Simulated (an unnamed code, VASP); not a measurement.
## One calculation of Be2H3Br, two programs

```
CELL_PARAMETERS angstrom
1.70872 0.98653 5.29777
-1.70872 0.98653 5.29777
0.00000 -1.97306 5.29777
ATOMIC_POSITIONS crystal
Be 0.94210 0.94210 0.94210
Be 0.05790 0.05790 0.05790
H 0.00000 0.50000 0.50000
H 0.50000 0.00000 0.50000
H 0.50000 0.50000 0.00000
Br 0.50000 0.50000 0.50000
```

Change from the starting cell: species swapped into the Li2ZnCu3 type (R-3m, No. 166).

Alike in both runs: functional PBE; k mesh 12 × 12 × 12; occupations gaussian, width 0.1 eV; no spin polarisation.

The unnamed code relaxed the structure, and its values are those at the end. VASP's run is a single point on that final structure, the one shown.

|  | VASP | unnamed code |
| --- | --- | --- |
| version | VASP 6.6.1 | unnamed code |
| potentials or method | VASP PAW PBE potentials, release 64 (Be, H, Br) | scalar-relativistic, plane waves, PAW |
| plane-wave cutoff (eV) | 520 | 420 |
| valence electrons in the cell | 14 | 14 |

```csv
,VASP,unnamed code,unnamed code less VASP
gap on the k mesh at the Fermi level (eV),none,none,-
pressure (GPa),0.0,0.0,+0.03
rms of the force components (eV/Å),0.006,0.000,-0.0057
```

A gap of «none» marks a metal or a gap that the smearing closes.

Run times:

- unnamed code: 37 s of wall time on 1 thread of an Arm Neoverse V2, started by `dft run input.yaml --threads 1 --pin off --max-ram 2048MiB --backend cpu --events-out ev --progress --plain --runs-dir out`.

Each run was timed once on a shared host, so it is rough. The unnamed code's time covers its whole relaxation, of 6 steps. The unnamed code was a development build.
